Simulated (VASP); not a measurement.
# Ni (I4/mmm) in VASP: single point with PBE

Aim: the single point of Ni with PBE.

Program: VASP 6.6.1. These are calculated values, not measurements. Logs are shortened: lines on timing, memory, paths and dates and some standing lists are left out, and cuts for length are marked.

## Step 1: The cell of the first run

The structure is tetragonal, space group I4/mmm (No. 139). Conventional cell: a = 2.513 Å, b = 2.513 Å, c = 3.479 Å, α = 90.00°, β = 90.00°, γ = 90.00°. Within 3.3 Å of Ni (site symmetry 4/mmm) lie 12 Ni at 2.49 to 2.51 Å.

## Step 2: Single point, PBE, collinear spin, ferromagnetic start (biaxial strain in the a-b plane: +1.0 %, then relaxed in part)

Input file INCAR:

```
SYSTEM = Ni
ALGO     = Normal         ! electronic algorithm
EDIFF    = 1E-7           ! SCF threshold, eV
ENCUT    = 520            ! plane-wave cutoff, eV
GGA      = PE             ! functional
ISIF     = 2              ! what is computed and relaxed
ISMEAR   = 0              ! smearing method
ISPIN    = 2              ! spin polarisation
LASPH    = .True.         ! aspherical terms in the spheres
LCHARG   = .False.        ! write CHGCAR
LMAXMIX  = 4              ! l up to which the mixer works
LORBIT   = 11             ! projections on sites
LREAL    = .False.        ! projectors in reciprocal space
LWAVE    = .False.        ! write WAVECAR
MAGMOM   = 0.75 0.75      ! initial moments
NBANDS   = 21             ! bands
NELM     = 150            ! most SCF steps
PREC     = Accurate       ! precision mode
SIGMA    = 0.1            ! smearing width, eV
```

Input file KPOINTS:

```
k-points
0
Gamma
  20 20 14
  0 0 0
```

Input file POSCAR:

```
Ni
1.0
    1.7768532555      1.7768532555      0.0000000000
   -1.7768532555      1.7768532555      0.0000000000
    0.0000000000      0.0000000000      3.4785348367
Ni
2
Direct
    0.0000000000      0.0000000000      0.0000000000
    0.5000000000      0.5000000000      0.5000000000
```

Potentials or basis: VASP PAW PBE potentials, release 64 (Ni).

Command:

```bash
$ cat potpaw_PBE.64/Ni/POTCAR > POTCAR
$ mpirun -np 1 vasp_std > vasp.out
```

OUTCAR:

```text
SYSTEM = Ni
   EDIFF = 1E-7
   ENCUT = 520
   GGA = PE
   ISIF = 2
   ISMEAR = 0
   ISPIN = 2
   LASPH = .True.
   LORBIT = 11
   LREAL = .False.
   NELM = 150
   PREC = Accurate

 ion  position               nearest neighbor table
   1  0.000  0.000  0.000-   2 2.49   2 2.49   2 2.49   2 2.49   2 2.49   2 2.49   2 2.49   2 2.49

   2  0.500  0.500  0.500-   1 2.49   1 2.49   1 2.49   1 2.49   1 2.49   1 2.49   1 2.49   1 2.49

  LATTYP: Found a simple tetragonal cell.
 ALAT       =     2.5128499723
 C/A-ratio  =     1.3842986549

  Lattice vectors:

 A1 = (   1.7768532555,   1.7768532555,   0.0000000000)
 A2 = (  -1.7768532555,   1.7768532555,   0.0000000000)
 A3 = (   0.0000000000,   0.0000000000,   3.4785348367)

Analysis of symmetry for initial positions (statically):
=====================================================================
 Subroutine PRICEL returns following result:

  LATTYP: Found a body centered tetragonal cell.
 ALAT       =     2.5128499723
 C/A-ratio  =     1.3842986549

  Lattice vectors:

 A1 = (   0.0000000000,  -1.7768532555,  -1.7392674184)
 A2 = (   0.0000000000,   1.7768532555,  -1.7392674184)
 A3 = (   1.7768532555,   0.0000000000,   1.7392674184)

   2 primitive cells build up your supercell.

 Routine SETGRP: Setting up the symmetry group for a
 simple tetragonal supercell.

 Subroutine GETGRP returns: Found 16 space group operations
 (whereof 16 operations were pure point group operations)
 out of a pool of 16 trial point group operations.

The static configuration has the point symmetry D_4h.

Analysis of symmetry for dynamics (positions and initial velocities):
=====================================================================
 Subroutine PRICEL returns following result:

  LATTYP: Found a body centered tetragonal cell.
 ALAT       =     2.5128499723
 C/A-ratio  =     1.3842986549

  Lattice vectors:

 A1 = (   0.0000000000,  -1.7768532555,  -1.7392674184)
 A2 = (   0.0000000000,   1.7768532555,  -1.7392674184)
 A3 = (   1.7768532555,   0.0000000000,   1.7392674184)

   2 primitive cells build up your supercell.

 Routine SETGRP: Setting up the symmetry group for a
 simple tetragonal supercell.

 Subroutine GETGRP returns: Found 16 space group operations
 (whereof 16 operations were pure point group operations)
 out of a pool of 16 trial point group operations.

The dynamic configuration has the point symmetry D_4h.

Analysis of structural, dynamic, and magnetic symmetry:
=====================================================================
 Subroutine PRICEL returns following result:

  LATTYP: Found a body centered tetragonal cell.
 ALAT       =     2.5128499723
 C/A-ratio  =     1.3842986549

  Lattice vectors:

 A1 = (   0.0000000000,  -1.7768532555,  -1.7392674184)
 A2 = (   0.0000000000,   1.7768532555,  -1.7392674184)
 A3 = (   1.7768532555,   0.0000000000,   1.7392674184)

   2 primitive cells build up your supercell.

 Routine SETGRP: Setting up the symmetry group for a
 simple tetragonal supercell.

 Subroutine GETGRP returns: Found 16 space group operations
 (whereof 16 operations were pure point group operations)
 out of a pool of 16 trial point group operations.

The overall configuration has the point symmetry D_4h.

 Subroutine INISYM returns: Found 16 space group operations
 (whereof 16 operations are pure point group operations),
 and found     2 'primitive' translations

----------------------------------------------------------------------------------------

                                     Primitive cell

  volume of cell :      10.9825

  direct lattice vectors                    reciprocal lattice vectors
     0.000000000 -1.776853256 -1.739267418     0.281396338 -0.281396338 -0.287477357
     0.000000000  1.776853256 -1.739267418     0.281396338  0.281396338 -0.287477357
     1.776853256  0.000000000  1.739267418     0.562792677  0.000000000  0.000000000

  length of vectors
     2.486414817  2.486414817  2.486414817     0.490928741  0.490928741  0.562792677

  position of ions in fractional coordinates (direct lattice)
     0.000000000  0.000000000  0.000000000

  ion indices of the primitive-cell ions
   primitive index   ion index
                 1           1

----------------------------------------------------------------------------------------

 KPOINTS: k-points

Automatic generation of k-mesh.
 Grid dimensions read from file:
 generate k-points for:   20   20   14

 Generating k-lattice:

  Cartesian coordinates                     Fractional coordinates (reciprocal lattice)
     0.014069817  0.014069817  0.000000000     0.050000000  0.000000000  0.000000000
    -0.014069817  0.014069817  0.000000000     0.000000000  0.050000000  0.000000000
     0.000000000  0.000000000  0.020534097     0.000000000  0.000000000  0.071428571

  Length of vectors
     0.019897726  0.019897726  0.020534097

  Shift w.r.t. Gamma in fractional coordinates (k-lattice)
     0.000000000  0.000000000  0.000000000

 Subroutine IBZKPT returns following result:
 ===========================================

 Found    528 irreducible k-points:

 Following reciprocal coordinates:
            Coordinates               Weight
  0.000000  0.000000  0.000000      1.000000
  0.050000  0.000000  0.000000      4.000000
  0.100000  0.000000  0.000000      4.000000
  0.150000  0.000000  0.000000      4.000000
  0.200000  0.000000  0.000000      4.000000
  0.250000  0.000000  0.000000      4.000000
[... 16 lines left out ...]
  0.150000  0.100000  0.000000      8.000000
  0.200000  0.100000  0.000000      8.000000
 [... further k-points ...]
   k-points           NKPTS =    528   k-points in BZ     NKDIM =    528   number of bands    NBANDS=     21
   number of dos      NEDOS =    301   number of ions     NIONS =      2
   total plane-waves  NPLWV =  11200
   dimension x,y,z NGX =    20 NGY =   20 NGZ =   28
   dimension x,y,z NGXF=    40 NGYF=   40 NGZF=   56
   ions per type =               2
   NGX,Y,Z   is equivalent  to a cutoff of  13.23, 13.23, 13.38 a.u.
   NGXF,Y,Z  is equivalent  to a cutoff of  26.46, 26.46, 26.76 a.u.
 SYSTEM =  Ni
   PREC   = accura    normal or accurate (medium, high low for compatibility)
   ISTART =      0    job   : 0-new  1-cont  2-samecut
   ICHARG =      2    charge: 1-file 2-atom 10-const
   ISPIN  =      2    spin polarized calculation?
   LNONCOLLINEAR =      F non collinear calculations
   LSORBIT =      F    spin-orbit coupling
   LASPH  =      T    aspherical Exc in radial PAW
   ENCUT  =  520.0 eV  38.22 Ry    6.18 a.u.   4.67  4.67  6.47*2*pi/ulx,y,z
   NELM   =    150;   NELMIN=  2; NELMDL= -5     # of ELM steps
   EDIFF  = 0.1E-06   stopping-criterion for ELM
   LREAL  =      F    real-space projection
   EDIFFG = 0.1E-05   stopping-criterion for IOM
   NSW    =      0    number of steps for IOM
   IBRION =     -1    ionic relax: 0-MD 1-quasi-New 2-CG
   NFREE  =      0    steps in history (QN), initial steepest desc. (CG)
   ISIF   =      2    stress and relaxation
   ISYM   =      2    0-nonsym 1-usesym 2-fastsym
   POTIM  = 0.5000    time-step for ionic-motion
   TEBEG  =    0.0;   TEEND  =   0.0 temperature during run
   PSTRESS=    0.0 pullay stress
   NELECT =      20.0000    total number of electrons
   NUPDOWN=      -1.0000    fix difference up-down
   EMIN   =  10.00;   EMAX   =-10.00  energy-range for DOS
   EFERMI =   0.00;   METHOD = LEGACY
   ISMEAR =     0;   SIGMA  =   0.10  broadening in eV -4-tet -1-fermi 0-gaus
   EFERMI_NEDOS =   21; number of points for ismear=-14 and -15
   IALGO  =     38    algorithm
   IMIX   =      4    mixing-type and parameters
     AMIX     =   0.40;   BMIX     =  1.00
     AMIX_MAG =   1.60;   BMIX_MAG =  1.00
  volume/ion in A,a.u.               =      10.98        74.11
  Fermi-wavevector in a.u.,A,eV,Ry     =   1.586749  2.998522 34.256389  2.517774
  Thomas-Fermi vector in A             =   2.686013
   LORBIT       =     11    0 simple, 1 ext, 2 COOP (PROOUT), +10 PAW based schemes
   GGA     = PE    functional components
   LHFCALC =     F    Hartree Fock is set to
   AEXX    =    0.0000 exact exchange contribution
   IVDW    =     0    specifies the selected vdW correction
   LEPSILON=     F    determine dielectric tensor
   LRPA    =     F    only Hartree local field effects (RPA)
 spin polarized calculation
 Gauss-broadening in eV      SIGMA  =   0.10
  energy-cutoff  :      520.00
  volume of cell :       21.96
 maximum number of plane-waves:       606
 NGX is ok and might be reduce to    20

 number of electron      19.9999989 magnetization       1.2592866

 Free energy of the ion-electron system (eV)
  ---------------------------------------------------
  ext. energy  EPLUGINS =         0.00000000
  ---------------------------------------------------
  free energy    TOTEN  =       -10.94652035 eV

  energy without entropy =      -10.92902617  energy(sigma->0) =      -10.93777326

 E-fermi :   9.2459     XC(G=0): -13.2004

 val. band max:        9.2458099137   @ k =   0.4000   0.0500   0.3571
 cond. band min:       9.2462723771   @ k =   0.3500   0.0500   0.1429
 fundamental gap:      0.0004624634
 Fermi energy:         9.2459137063

 spin component 1

 k-point     1 :       0.0000    0.0000    0.0000
  band No.  band energies     occupation
      1       0.2992      1.00000
      2       4.6710      1.00000
      3       5.0835      1.00000
      4       6.7883      1.00000
      5       6.7883      1.00000
      6       6.9146      1.00000
[... 13 lines left out ...]
     20      36.6044      0.00000
     21      36.8282      0.00000

 k-point     2 :       0.0500    0.0000    0.0000
  band No.  band energies     occupation
      1       0.3632      1.00000
      2       4.7036      1.00000
      3       5.1047      1.00000
      4       6.7715      1.00000
      5       6.8016      1.00000
      6       6.9312      1.00000
[... 13 lines left out ...]
     20      36.2674      0.00000
     21      36.6955      0.00000
[... 487 lines left out ...]
      5       7.0208      1.00000
      6       7.1215      1.00000
[... 13 lines left out ...]
     20      34.4927      0.00000
     21      36.0573      0.00000

 k-point    24 :       0.2000    0.1000    0.0000
  band No.  band energies     occupation
      1       1.5356      1.00000
      2       5.2204      1.00000
      3       5.4919      1.00000
      4       6.4222      1.00000
      5       7.1203      1.00000
      6       7.1849      1.00000
[... 13 lines left out ...]
     20      34.3961      0.00000
     21      38.1768      0.00000

 [... further k-points ...]

 spin component 2

 k-point     1 :       0.0000    0.0000    0.0000
  band No.  band energies     occupation
      1       0.2638      1.00000
      2       5.0145      1.00000
      3       5.6958      1.00000
      4       7.5491      1.00000
      5       7.5491      1.00000
      6       7.6707      1.00000
[... 13 lines left out ...]
     20      36.5791      0.00000
     21      36.8233      0.00000

 k-point     2 :       0.0500    0.0000    0.0000
  band No.  band energies     occupation
      1       0.3279      1.00000
      2       5.0484      1.00000
      3       5.7164      1.00000
      4       7.5302      1.00000
      5       7.5632      1.00000
      6       7.6878      1.00000
[... 13 lines left out ...]
     20      36.2837      0.00000
     21      36.6703      0.00000
[... 487 lines left out ...]
      5       7.7906      1.00000
      6       7.8817      1.00000
[... 13 lines left out ...]
     20      34.4475      0.00000
     21      36.1684      0.00000

 k-point    24 :       0.2000    0.1000    0.0000
  band No.  band energies     occupation
      1       1.5042      1.00000
      2       5.5939      1.00000
      3       6.0863      1.00000
      4       7.1474      1.00000
      5       7.8950      1.00000
      6       7.9210      1.00000
[... 13 lines left out ...]
     20      34.3545      0.00000
     21      38.2737      0.00000

 [... further k-points ...]

------------------------ aborting loop because EDIFF is reached ----------------------------------------

  FORCE on cell =-STRESS in cart. coord.  units (eV):
  Direction    XX          YY          ZZ          XY          YZ          ZX
  --------------------------------------------------------------------------------------
  -------------------------------------------------------------------------------------
  Total       -0.3322091     -0.3322091     -0.0157837      0.0000000     -0.0000000      0.0000000
  in kB      -24.2321871    -24.2321871     -1.1513055      0.0000000     -0.0000000      0.0000000
  external PRESSURE =     -16.5385599 kB  Pullay stress =       0.0000000 kB

 VOLUME and BASIS-vectors are now :
 -----------------------------------------------------------------------------
  energy-cutoff  :      520.00
  volume of cell :       21.96
      direct lattice vectors                 reciprocal lattice vectors
     1.776853256  1.776853256  0.000000000     0.281396338  0.281396338  0.000000000
    -1.776853256  1.776853256  0.000000000    -0.281396338  0.281396338  0.000000000
     0.000000000  0.000000000  3.478534837     0.000000000  0.000000000  0.287477357

 POSITION                                       TOTAL-FORCE (eV/Angst)
 -----------------------------------------------------------------------------------
      0.00000      0.00000      0.00000         0.000000      0.000000      0.000000
      0.00000      1.77685      1.73927        -0.000000     -0.000000     -0.000000
 -----------------------------------------------------------------------------------
    total drift:                               -0.000000      0.000000      0.000000

  FREE ENERGIE OF THE ION-ELECTRON SYSTEM (eV)
  ---------------------------------------------------
  free  energy   TOTEN  =       -10.9465203469 eV

  energy  without entropy=      -10.9290261699  energy(sigma->0) =      -10.93777326

 total charge

# of ion       s       p       d       tot
------------------------------------------
    1        0.494   0.490   8.310   9.293
    2        0.494   0.490   8.310   9.293
--------------------------------------------------
tot          0.987   0.979  16.620  18.587

 magnetization (x)

# of ion       s       p       d       tot
------------------------------------------
    1       -0.006  -0.025   0.673   0.642
    2       -0.006  -0.025   0.673   0.642
--------------------------------------------------
tot         -0.013  -0.049   1.347   1.285
```

Run time: 5.1 min. Hardware: 1 thread of Intel Xeon 8259CL, shared host; peak memory 0.41 GiB.

What came out:

- Free energy: -10.9465 eV
- Pressure: -1.7 GPa
- Net moment: 1.26 μB per cell
- Site moments: Ni +0.64 μB
- Valence electrons inside the program's atomic spheres: Ni 9.29

Caveat: the cell differs from its parent crystal (biaxial strain in the a-b plane: +1.0 %, then relaxed in part).
